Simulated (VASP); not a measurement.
B2Ru3:

```
B Ru
1.0
     3.80000    0.00000    0.00000
    -1.90000    3.29090    0.00000
     0.00000    0.00000    4.25000
B Ru
2 3
Direct
  0.33333 0.66667 0.14900
  0.66667 0.33333 0.85100
  0.33333 0.66667 0.64800
  0.66667 0.33333 0.35200
  0.00000 0.00000 0.00000
```

```yaml
Program: VASP 6.6.1
Task: relaxation of cell and atoms
Functional: PBE
Potentials_or_basis: VASP PAW PBE potentials, release 64 (B, Ru_pv)
Cutoff: 500 eV
k_mesh: 5 × 5 × 4
Occupations: gaussian, width 0.2 eV
Spin: no spin polarisation
```

At the start: pressure 20.3 GPa; volume 10.63 Å³/atom.

Task: Where does the relaxation end?

Result: Over 14 steps the energy falls by 203.3 meV/atom and the volume is 11.38 Å³/atom (+7.1 %); space group P-3m1 (No. 164, to 0.1 Å) before and after.

The path:
```tsv
step	energy change (eV)	largest force (eV/Å)	pressure (GPa)	volume (Å³)
1	0.0000	1.0214	20.32	53.15
2	0.1627	0.8248	-28.14	64.03
3	-0.4238	0.8283	-7.11	57.77
4	-0.6961	0.9975	-1.12	56.38
5	-0.7358	1.0921	3.19	55.66
6	-0.8595	0.8604	-1.86	56.81
7	-0.8989	0.6652	-5.04	57.71
8	-0.9746	0.6265	2.25	56.36
9	-0.9759	0.6604	3.40	56.16
10	-1.0135	0.1388	1.23	56.67
11	-1.0135	0.1446	1.25	56.67
12	-1.0148	0.1026	-1.29	57.13
13	-1.0155	0.1188	-0.34	56.96
14	-1.0163	0.0435	-0.16	56.90
```

Final structure:
```
B Ru
1.0
     3.68117    0.00000    0.00000
    -1.84058    3.18798    0.00000
     0.00000    0.00000    4.84853
B Ru
2 3
Direct
  0.33333 0.66667 0.21554
  0.66667 0.33333 0.78446
  0.33333 0.66667 0.67350
  0.66667 0.33333 0.32650
  0.00000 0.00000 0.00000
```

Caveat: the k points lie up to 0.39 Å⁻¹ apart in the final cell, too coarse for converged energies and pressures of a metal; the relaxation stopped at a loose force limit of 0.08 eV/Å, so its end isn't a converged minimum.

Run time: the PBE cell relaxation behind this (5 atoms in its input) needed 8.1 min of wall time on one MPI rank of Intel Xeon 8481C. The command was `mpirun -np 1 vasp_std > vasp.out`. The host was shared with other jobs, which can slow a run.
